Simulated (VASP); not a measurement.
Input of a VASP 6.6.1 run:

The input INCAR:

```
ALGO = Normal
DIPOL = 0.5 0.5 0.289
EDIFF = 1E-6
ENCUT = 520
GGA = PE
GGA_COMPAT = F
IDIPOL = 3
ISIF = 2
ISMEAR = 0
LASPH = T
LCHARG = F
LDIPOL = T
LREAL = F
LWAVE = F
NBANDS = 12
NELM = 120
NELMDL = -8
PREC = Accurate
SIGMA = 0.1
```

The input KPOINTS:

```
k-points
0
Gamma
  18 18 1
```

File POSCAR:

```
Al2C
1.0
    3.1192563577      0.0000000000      0.0000000000
   -1.5596281788      2.7013552467      0.0000000000
    0.0000000000      0.0000000000     27.6398304000
Al C
2 1
Direct
    0.3333333333      0.6666666667      0.2515037290
    0.6666666667      0.3333333333      0.3273710241
    0.0000000000      0.0000000000      0.2894373766
```

Potentials or basis: VASP PAW PBE potentials, release 64 (Al, C).

Launch:

```bash
$ cat potpaw_PBE.64/Al/POTCAR potpaw_PBE.64/C/POTCAR > POTCAR
$ mpirun -np 1 vasp_std > vasp.out
```

Estimate the largest force.

0.009 eV/Å.

Predict the band gap on the k mesh.

zero (bands 5 and 6 overlap by 0.54 eV).

Forces in eV/Å, atoms in the order of the input:
```
Al   0.000  0.000  0.009
Al   0.000  0.000 -0.009
C    0.000  0.000  0.000
```

Time and hardware: the PBE single point behind this (3 atoms in its input) took 3.4 min (wall time) on one MPI rank of Intel Xeon 8481C. The host was shared with other jobs, which can slow a run.
